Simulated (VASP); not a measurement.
# Al (I4/mmm) in VASP: notebook, part 3 of 3

VASP 6.6.1.

## Step 4: Single point, r2SCAN

The input, POSCAR:

```
Al
1.0
    0.0000000000      2.0810232911      1.9145414278
    2.0810232911      0.0000000000      1.9145414278
    2.0810232911      2.0810232911      0.0000000000
Al
1
Direct
    0.0000000000      0.0000000000      0.0000000000
```

The input, INCAR.step1:

```
SYSTEM = Al
PREC = Accurate ; ENCUT = 520
ISMEAR = 0 ; SIGMA = 0.2
LREAL = .False. ; LASPH = .True.
NELM = 100 ; NBANDS = 8
GGA = PE ; ALGO = Normal
EDIFF = 1E-4 ; LWAVE = .True.
LCHARG = .False.
```

The input, INCAR.step2:

```
SYSTEM = Al
PREC = Accurate ; ENCUT = 520
EDIFF = 1E-6 ; ISMEAR = 0
SIGMA = 0.2 ; LREAL = .False.
LASPH = .True. ; NELM = 100
ALGO = Normal ; ISIF = 2
LWAVE = .False. ; LCHARG = .False.
METAGGA = R2SCAN ; LMIXTAU = .True.
NBANDS = 8 ; ISTART = 1
```

The input, KPOINTS:

```
Automatic mesh
0
Gamma
  22 22 22
  0 0 0
```

Potentials or basis: VASP PAW PBE potentials, release 64 (Al).

Launch:

```console
> cat potpaw_PBE.64/Al/POTCAR > POTCAR
> cp INCAR.step1 INCAR
> mpirun -np 1 vasp_std > vasp.out
> cp INCAR.step2 INCAR
> mpirun -np 1 vasp_std > vasp.out
```

OUTCAR:

```text
SYSTEM = Al
   PREC = Accurate
   ENCUT = 520
   EDIFF = 1E-6
   ISMEAR = 0
   LREAL = .False.
   LASPH = .True.
   NELM = 100
   ISIF = 2
   METAGGA = R2SCAN
   ISTART = 1

 ion  position               nearest neighbor table
   1  0.000  0.000  0.000-

  LATTYP: Found a body centered tetragonal cell.
 ALAT       =     2.9430113619
 C/A-ratio  =     1.3010764774

  Lattice vectors:

 A1 = (   0.0000000000,  -2.0810232911,  -1.9145414278)
 A2 = (   0.0000000000,   2.0810232911,  -1.9145414278)
 A3 = (   2.0810232911,   0.0000000000,   1.9145414278)

Analysis of symmetry for initial positions (statically):
=====================================================================
 Subroutine PRICEL returns:
 Original cell was already a primitive cell.

 Routine SETGRP: Setting up the symmetry group for a
 body centered tetragonal supercell.

 Subroutine GETGRP returns: Found 16 space group operations
 (whereof 16 operations were pure point group operations)
 out of a pool of 16 trial point group operations.

The static configuration has the point symmetry D_4h.

Analysis of symmetry for dynamics (positions and initial velocities):
=====================================================================
 Subroutine PRICEL returns:
 Original cell was already a primitive cell.

 Routine SETGRP: Setting up the symmetry group for a
 body centered tetragonal supercell.

 Subroutine GETGRP returns: Found 16 space group operations
 (whereof 16 operations were pure point group operations)
 out of a pool of 16 trial point group operations.

The dynamic configuration has the point symmetry D_4h.

 Subroutine INISYM returns: Found 16 space group operations
 (whereof 16 operations are pure point group operations),
 and found     1 'primitive' translations

----------------------------------------------------------------------------------------

                                     Primitive cell

[... 110 lines left out ...]
  Fermi-wavevector in a.u.,A,eV,Ry     =   0.925903  1.749704 11.664236  0.857297
  Thomas-Fermi vector in A             =   2.051808
   LORBIT       =      0    0 simple, 1 ext, 2 COOP (PROOUT), +10 PAW based schemes
   METAGGA = R2SCAN    functional components
   LHFCALC =     F    Hartree Fock is set to
   AEXX    =    0.0000 exact exchange contribution
   IVDW    =     0    specifies the selected vdW correction
   LEPSILON=     F    determine dielectric tensor
   LRPA    =     F    only Hartree local field effects (RPA)
 non-spin polarized calculation
 Gauss-broadening in eV      SIGMA  =   0.20
  energy-cutoff  :      520.00
  volume of cell :       16.58
 maximum number of plane-waves:       461
 NGX is ok and might be reduce to    24

 number of electron       3.0000000 magnetization

 Free energy of the ion-electron system (eV)
  ---------------------------------------------------
  ext. energy  EPLUGINS =         0.00000000
  ---------------------------------------------------
  free energy    TOTEN  =        -6.71809132 eV

  energy without entropy =       -6.71021880  energy(sigma->0) =       -6.71415506

 E-fermi :   7.9606     XC(G=0): -10.8907

 val. band max:        7.9525087734   @ k =  -0.3182   0.3182   0.0000
 cond. band min:       7.9663754469   @ k =   0.5000   0.4545   0.0000
 fundamental gap:      0.0138666736
 Fermi energy:         7.9605574481

 k-point     1 :       0.0000    0.0000    0.0000
  band No.  band energies     occupation
      1      -3.8402      2.00000
      2      21.0539      0.00000
      3      21.0539      0.00000
      4      21.9678      0.00000
      5      22.9718      0.00000
      6      23.2759      0.00000
      7      23.2759      0.00000
      8      25.4134      0.00000
[... 243 lines left out ...]
 k-point    24 :      -0.4545    0.0455    0.0000
  band No.  band energies     occupation
      1       2.3545      2.00000
      2       4.2787      2.00000
      3      18.3605      0.00000
      4      19.8965      0.00000
      5      20.0546      0.00000
      6      20.4213      0.00000
      7      23.9832      0.00000
      8      26.8530      0.00000

 [... further k-points ...]

------------------------ aborting loop because EDIFF is reached ----------------------------------------

  FORCE on cell =-STRESS in cart. coord.  units (eV):
  Direction    XX          YY          ZZ          XY          YZ          ZX
  --------------------------------------------------------------------------------------
  -------------------------------------------------------------------------------------
  Total       -0.5110196     -0.5110196      0.0173126      0.0000000     -0.0000000      0.0000000
  in kB      -49.3741324    -49.3741324      1.6727243      0.0000000     -0.0000000      0.0000000
  external PRESSURE =     -32.3585135 kB  Pullay stress =       0.0000000 kB

 VOLUME and BASIS-vectors are now :
 -----------------------------------------------------------------------------
  energy-cutoff  :      520.00
  volume of cell :       16.58
      direct lattice vectors                 reciprocal lattice vectors
     0.000000000  2.081023291  1.914541428    -0.240266412  0.240266412  0.261159144
     2.081023291  0.000000000  1.914541428     0.240266412 -0.240266412  0.261159144
     2.081023291  2.081023291  0.000000000     0.240266412  0.240266412 -0.261159144

 POSITION                                       TOTAL-FORCE (eV/Angst)
 -----------------------------------------------------------------------------------
      0.00000      0.00000      0.00000         0.000000      0.000000      0.000000
 -----------------------------------------------------------------------------------
    total drift:                                0.000000     -0.000000      0.000000

  FREE ENERGIE OF THE ION-ELECTRON SYSTEM (eV)
  ---------------------------------------------------
  free  energy   TOTEN  =        -6.7180913247 eV

  energy  without entropy=       -6.7102188002  energy(sigma->0) =       -6.71415506
```

OUTCAR.step1:

```text
SYSTEM = Al
   PREC = Accurate
   ENCUT = 520
   ISMEAR = 0
   LREAL = .False.
   LASPH = .True.
   NELM = 100
[... 482 lines left out ...]
 -----------------------------------------------------------------------------------
      0.00000      0.00000      0.00000         0.000000      0.000000      0.000000
 -----------------------------------------------------------------------------------
    total drift:                               -0.000000      0.000000      0.000000

  FREE ENERGIE OF THE ION-ELECTRON SYSTEM (eV)
  ---------------------------------------------------
  free  energy   TOTEN  =        -3.7375737446 eV

  energy  without entropy=       -3.7292328472  energy(sigma->0) =       -3.73340330
```

It took 5.2 min on 1 thread of AMD EPYC 9R45 (Zen 5), shared host; peak memory 0.18 GiB.

Results:

```yaml
Free_energy: -6.7181 eV
Pressure: -3.2 GPa
Band_gap_on_the_k_mesh: zero (an odd number of electrons rules out a gap without spin polarisation)
```

Caveat: the stress differs along the axes, from -5 to 0 GPa; the PAW data sets were made with another functional, which shifts forces and pressure a little.

## Step 5: Single point, r2SCAN

The input, POSCAR:

```
Al
1.0
    0.0000000000      1.9606887411      2.1567576152
    1.9606887411      0.0000000000      2.1567576152
    1.9606887411      1.9606887411      0.0000000000
Al
1
Direct
    0.0000000000      0.0000000000      0.0000000000
```

The input, INCAR.step1:

```
SYSTEM = Al
PREC = Accurate
ENCUT = 520
ISMEAR = 0
SIGMA = 0.2
LREAL = .False.
LASPH = .True.
NELM = 100
NBANDS = 8
GGA = PE
ALGO = Normal
EDIFF = 1E-4
LWAVE = .True.
LCHARG = .False.
```

The input, INCAR.step2:

```
SYSTEM = Al
PREC = Accurate
ENCUT = 520
EDIFF = 1E-7
ISMEAR = 0
SIGMA = 0.2
LREAL = .False.
LASPH = .True.
NELM = 100
ALGO = Normal
ISIF = 2
LWAVE = .False.
LCHARG = .True.
METAGGA = R2SCAN
LMIXTAU = .True.
LELF = .True.
LVHAR = .True.
NBANDS = 8
ISTART = 1
```

KPOINTS is that of step 4.

Launch:

```console
> cat potpaw_PBE.64/Al/POTCAR > POTCAR
> cp INCAR.step1 INCAR
> mpirun -np 1 vasp_std > vasp.out
> cp INCAR.step2 INCAR
> mpirun -np 1 vasp_std > vasp.out
```

It took 5.4 min on 1 thread of AMD EPYC 9R45 (Zen 5), shared host; peak memory 0.18 GiB.

It converged, with:

```yaml
Free_energy: -6.7128 eV
Pressure: -3.0 GPa
Band_gap_on_the_k_mesh: zero (an odd number of electrons rules out a gap without spin polarisation)
```

Stress tensor (GPa, compression positive):
```
-0.84  0.00  0.00
 0.00 -0.84  0.00
 0.00  0.00 -7.26
```

Levels at points of the mesh, in eV from the Fermi level:
```
           k point  band 1  band 2  band 3  band 4
(0.00, 0.00, 0.00)  -11.81   12.65   13.80   13.80
(0.50, 0.00, 0.00)   -4.96   -4.49   10.62   10.72
(0.50, 0.50, 0.00)   -4.04   -2.97    6.27    7.26
(0.50, 0.00, 0.50)   -2.63   -0.96    5.09    5.19
```

Caveat: the stress differs along the axes, from -7 to -1 GPa; the PAW data sets were made with another functional, which shifts forces and pressure a little.

## Step 6: The runs side by side

| cell | gap on the mesh (eV) | pressure (GPa) |
| --- | --- | --- |
| a = 2.789, b = 2.789, c = 3.109 Å, angles 56.1, 56.1, 67.8°, 1 atom | none | -2.2 |
| a = 3.042, b = 3.042, c = 2.623 Å, angles 64.5, 64.5, 51.1°, 1 atom | none | 2.1 |
| a = 2.828, b = 2.828, c = 2.943 Å, angles 58.6, 58.6, 62.7°, 1 atom | none | -3.2 |
| a = 2.915, b = 2.915, c = 2.773 Å, angles 61.6, 61.6, 56.8°, 1 atom | none | -3.0 |

Alike in all rows: task single point; level r2SCAN; potentials or basis VASP PAW PBE potentials, release 64 (Al); no spin polarisation; k mesh 22 × 22 × 22; cutoff (eV) 520; smearing gaussian 0.2 eV.

Caveats: the PAW data sets were made with another functional, which shifts forces and pressure a little; the stress differs along the axes, from -12 to 9 GPa (at least some runs); the stress differs along the axes, from -5 to 0 GPa (at least some runs); the stress differs along the axes, from -7 to -1 GPa (at least some runs).

Absolute energies hang on the potentials; compare differences alone.
